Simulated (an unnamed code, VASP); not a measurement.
## Mn2RuSe4: VASP beside the unnamed code

```
Mn Ru Se
1.0
     8.03098    0.00000    0.00000
    -4.01549    6.95504    0.00000
     0.00000    0.00000    4.54698
Mn Ru Se
2 1 4
Direct
  0.33333 0.66667 0.50000
  0.66667 0.33333 0.50000
  0.00000 0.00000 0.00000
  0.50000 0.00000 0.50000
  0.00000 0.50000 0.50000
  0.50000 0.50000 0.50000
  0.00000 0.00000 0.50000
```

Alike in both runs: functional PBE; k mesh 2 × 2 × 3; occupations gaussian, width 0.15 eV; collinear spin.

The unnamed code relaxed the structure, and its values are those at the end. VASP's run is a single point on that final structure, the one shown.

```csv
,VASP,unnamed code
version,VASP 6.6.1,unnamed code
potentials or method,"VASP PAW PBE potentials, release 64 (Mn_pv, Ru_pv, Se)","scalar-relativistic, plane waves, PAW"
plane-wave cutoff (eV),520,420
valence electrons in the cell,64,110
```

|  | VASP | unnamed code | unnamed code less VASP |
| --- | --- | --- | --- |
| gap on the k mesh at the Fermi level (eV) | none | none | - |
| pressure (GPa) | 0.2 | 0.1 | -0.06 |
| net moment per atom (μB) | 1.42 | 1.42 | -0.001 |
| size of the moment on the site where the two differ most (μB) | 1.42 | 1.12 | -0.304 |

Site moments also hang on the region over which each program counts them. A gap of «none» marks a metal or a gap that the smearing closes. VASP's potentials hold 64 valence electrons a cell and the unnamed code's 110, so a difference there can come from the potentials and not from the codes.

The k mesh is coarse, so the values compare programs but aren't converged.

Cost of the runs:

- unnamed code: 262 s of wall time on 1 thread of an Intel Xeon at 2.5 GHz (Skylake/Cascade Lake), started by `dft run input.yaml --threads 1 --pin off --max-ram 2560MiB --backend cpu --events-out ev --progress --plain --runs-dir out`.

Each time is that of a single run on a shared host, so it is rough. The unnamed code's time covers its whole relaxation, of 11 steps. The unnamed code was a development build. These times show the scale of the cost.
